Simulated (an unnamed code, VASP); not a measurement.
**Hf: VASP beside the unnamed code**

INCAR

```
PREC = Accurate ; ENCUT = 520
EDIFF = 1E-8 ; ISMEAR = -1
SIGMA = 0.03 ; LREAL = F
LASPH = T ; NELM = 60
ALGO = Normal ; ISIF = 2
LWAVE = F ; LCHARG = F
GGA = PS ; LEFG = T
NBANDS = 11
```

Contents of KPOINTS:

```
regular mesh
0
Gamma
  16 16 16
```

Contents of POSCAR:

```
Hf
1.0
    0.0000000000      2.2200000000      2.1978000000
    2.2200000000      0.0000000000      2.1978000000
    2.2200000000      2.2200000000      0.0000000000
Hf
1
Direct
    0.0000000000      0.0000000000      0.0000000000
```

Input for the unnamed code:

```yaml
crystal:
  lattice:
    - [0.0, 2.22, 2.1978]
    - [2.22, 0.0, 2.1978]
    - [2.22, 2.22, 0.0]
  atoms:
    - { symbol: Hf, position: [0.0, 0.0, 0.0] }
kpoints:
  mp_grid: { grid: [16, 16, 16] }
scf:
  occupations: { method: fermi_dirac, width: 0.03 }
hamiltonian:
  xc: pbesol
  pseudopotentials: { kind: all_electron, datasets: crystal }
output:
  forces: true
  stress: true
  eigenvalues: true
  efg: { contact_densities: true }
```

Change from the starting cell: zz strain of -1 %, crystal datasets.

Alike in both runs: task electric field gradients; functional PBEsol; k mesh 16 × 16 × 16; occupations fermi-dirac, width 0.03 eV; no spin polarisation.

|  | VASP | unnamed code |
| --- | --- | --- |
| version | VASP 6.6.1 | unnamed code |
| potentials or method | VASP PAW PBE potentials, release 64 (Hf_pv), cutoff 520 eV | all-electron PAW with datasets made for the crystal, scalar-relativistic |

The unnamed code gave:

```
pressure (GPa)                                                : -0.6
traceless stress, the component that is largest in VASP (GPa) : 0.09
size of Vzz on the site where it differs most (V/Å²)          : 11.7
```

Which values does VASP return?

Pressure (GPa): -1.0; traceless stress, the component that is largest in VASP (GPa): 0.11; size of Vzz on the site where it differs most (V/Å²): 10.0.

VASP's potentials were made for PBE, not for PBEsol. The unnamed code ran all-electron here, and VASP with PAW potentials.

Spin-orbit coupling is off throughout.

Cost of the runs:

|  | VASP | unnamed code |
| --- | --- | --- |
| wall time | not given | 20 s |
| run on | 1 core | 1 thread |
| processor | Intel Xeon Platinum 8259CL (Skylake/Cascade Lake) | Intel Xeon 6975P-C (Granite Rapids) |
| launch command | `mpirun -np 1 vasp_std > vasp.out` | `dft run input.yaml --threads 1 --pin off --max-ram 3072MiB --backend cpu --events-out ev --progress --plain --runs-dir out` |

Each run was timed once on a host shared with other jobs, which can slow it. A time includes anything else that the run computed. The unnamed code was a development build.
